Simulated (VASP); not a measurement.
**Mg: electric field gradients with PBEsol**

Crystal: Mg.

```xyz
2
Lattice="3.2093 0.0000 0.0000 -1.6046 2.7793 0.0000 0.0000 0.0000 5.2103" Properties=species:S:1:pos:R:3 pbc="T T T"
Mg    0.0000    1.8529    1.3026
Mg    1.6047    0.9264    3.9077
```

```
Program                : VASP 6.6.1
Task                   : electric field gradients
Functional             : PBEsol
Potentials or basis    : VASP PAW PBE potentials, release 64 (Mg)
Cutoff                 : 520 eV
k mesh                 : 10 × 10 × 6
Occupations            : fermi-dirac, width 0.05 eV
Spin                   : no spin polarisation
Dipole correction      : no
Further INCAR settings : ALGO = Normal; EDIFF = 1e-08; NBANDS = 9
```

```json
{
 "Pressure": "-1.0 GPa",
 "Band gap on the k mesh": "zero (bands 2 and 3 overlap by 1.90 eV)",
 "Largest electric field gradient by atom": "Mg -0.26 V/Å²"
}
```

Stress tensor (GPa, compression positive):
```
-1.29  0.00  0.00
 0.00 -1.29  0.00
 0.00  0.00 -0.51
```

Levels at points of the mesh, in eV from the Fermi level:
| k point | band 1 | band 2 | band 3 | band 4 | band 5 | band 6 |
| --- | --- | --- | --- | --- | --- | --- |
| (0.00, 0.00, 0.00) | -6.97 | -1.76 | -1.34 | 10.76 | 10.76 | 10.85 |
| (0.50, 0.00, 0.00) | -2.22 | -2.22 | 2.54 | 2.91 | 3.14 | 3.57 |
| (0.00, 0.00, 0.50) | -5.59 | -5.59 | 4.90 | 4.90 | 11.50 | 11.50 |
| (0.50, 0.00, 0.50) | -1.19 | -1.19 | -0.54 | -0.54 | 7.88 | 7.88 |

It took 19 s on 1 thread of Intel Xeon 8481C, with other jobs on the host, peak memory 0.16 GiB.

Caveat: without QUAD_EFG the Cq values of the log hold for a quadrupole moment of 1 mb, not for the nuclei; the PAW data sets were made with another functional, which shifts forces and pressure a little.
